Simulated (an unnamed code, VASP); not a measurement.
# GaP in VASP and in the unnamed code

```xyz
14
Lattice="3.8927 0.0000 0.0000 0.0000 5.5051 0.0000 0.0000 0.0000 26.6780" Properties=species:S:1:pos:R:3 pbc="T T T"
Ga    1.9463    2.7525    7.5000
Ga    0.0000    0.0000    9.4463
Ga    1.9463    2.7525   11.3927
Ga    0.0000    0.0000   13.3390
Ga    1.9463    2.7525   15.2853
Ga    0.0000    0.0000   17.2317
Ga    1.9463    2.7525   19.1780
P     0.0000    4.1288    7.5000
P     1.9463    1.3763    9.4463
P     0.0000    4.1288   11.3927
P     1.9463    1.3763   13.3390
P     0.0000    4.1288   15.2853
P     1.9463    1.3763   17.2317
P     0.0000    4.1288   19.1780
```

Alike in both runs: task single point; functional PBE; k mesh 7 × 5 × 1; occupations gaussian, width 0.05 eV; no spin polarisation.

|  | VASP | unnamed code |
| --- | --- | --- |
| version | VASP 6.6.1 | unnamed code |
| potentials or method | VASP PAW PBE potentials, release 64 (Ga_d, P) | scalar-relativistic, plane waves, PAW |
| plane-wave cutoff (eV) | 400 | 420 |
| valence electrons in the cell | 126 | 126 |

```tsv
	VASP	unnamed code	unnamed code less VASP
gap on the k mesh at the Fermi level (eV)	0.53	0.53	+0.006
least direct gap on the mesh (eV)	0.62	0.62	+0.002
rms of the force components (eV/Å)	0.567	0.565	-0.0021
```

The unnamed code's warnings: xc potential rough in thin density.

How long it took:

- unnamed code: 59 s of wall time on 1 thread of an Intel Xeon Platinum 8488C (Sapphire Rapids), started by `dft run input.yaml --threads 1 --pin off --max-ram 2560MiB --backend cpu --events-out ev --progress --plain --runs-dir out`.

Each time is that of a single run on a shared host, so it is rough. A time includes anything else that the run computed. The unnamed code was a development build. These times show the scale of the cost.
